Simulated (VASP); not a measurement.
F: single point with PBE

F:

```
CELL_PARAMETERS angstrom
0.00000 1.72204 1.72204
1.72204 0.00000 1.72204
1.72204 1.72204 0.00000
ATOMIC_POSITIONS crystal
F 0.00000 0.00000 0.00000
```

```
Program                : VASP 6.6.1
Task                   : single point
Functional             : PBE
Potentials or basis    : VASP PAW PBE potentials, release 64 (F)
Cutoff                 : 600 eV
k mesh                 : 18 × 18 × 18
Occupations            : fermi-dirac, width 0.08 eV
Spin                   : no spin polarisation
Dipole correction      : no
Further INCAR settings : ALGO = Normal; EDIFF = 1e-06; NBANDS = 10
```

```
Pressure               : -0.6 GPa
Band gap on the k mesh : zero (an odd number of electrons rules out a gap without spin polarisation)
```

Levels at points of the mesh, in eV from the Fermi level:
```
           k point  band 2  band 3  band 4  band 5  band 6  band 7
(0.00, 0.00, 0.00)    0.52    0.52    0.52   13.70   35.08   35.08
(0.50, 0.00, 0.00)   -3.82    0.13    0.13   20.55   21.79   33.00
(0.50, 0.50, 0.00)   -3.28   -0.75   -0.75   19.03   24.30   25.26
```

It took 11 s on 1 thread of Intel Xeon 8481C (shared host), peak memory 0.13 GiB.

Caveat: the nearest neighbours stand farther apart than a usual bond; an odd number of electrons without spin polarisation forces a metal; a magnetic or distorted state may lie lower.
